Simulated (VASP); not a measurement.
Input of a VASP 6.6.1 run:

INCAR

```
SYSTEM = Tl
PREC     = Accurate       ! precision mode
ENCUT    = 520            ! plane-wave cutoff, eV
EDIFF    = 1E-7           ! SCF threshold, eV
ISMEAR   = -1             ! smearing method
SIGMA    = 0.1            ! smearing width, eV
LREAL    = .False.        ! projectors in reciprocal space
LASPH    = .True.         ! aspherical terms in the spheres
NELM     = 100            ! most SCF steps
ALGO     = Normal         ! electronic algorithm
ISIF     = 2              ! what is computed and relaxed
LWAVE    = .False.        ! write WAVECAR
LCHARG   = .False.        ! write CHGCAR
NBANDS   = 20             ! bands
```

KPOINTS

```
regular mesh
0
Gamma
  10 10 10
  0 0 0
```

File POSCAR:

```
Tl
1.0
    0.0000000000      3.2329247309      3.2329247309
    3.2329247309      0.0000000000      3.2329247309
    3.2329247309      3.2329247309      0.0000000000
Tl
2
Direct
   -0.1250000000     -0.1250000000     -0.1250000000
    0.1250000000      0.1250000000      0.1250000000
```

Potentials or basis: VASP PAW LDA potentials, release 64 (Tl_d).

The run is started by

```sh
$ cat potpaw_LDA.64/Tl_d/POTCAR > POTCAR
$ mpirun -np 1 vasp_std > vasp.out
```

**Question.** What does it give for the band gap on the k mesh?

**Answer.** Zero (bands 13 and 14 overlap by 4.28 eV).

**Question.** Predict the pressure.

**Answer.** 4.2 GPa.

Caveat: the cell stands under pressure; spin-orbit coupling is left out, which moves the levels of the heavy elements.

Timing: the LDA single point behind this (2 atoms in its input) took 30 s on one MPI rank of Intel Xeon 8481C. The host was shared with other jobs, which can slow a run.
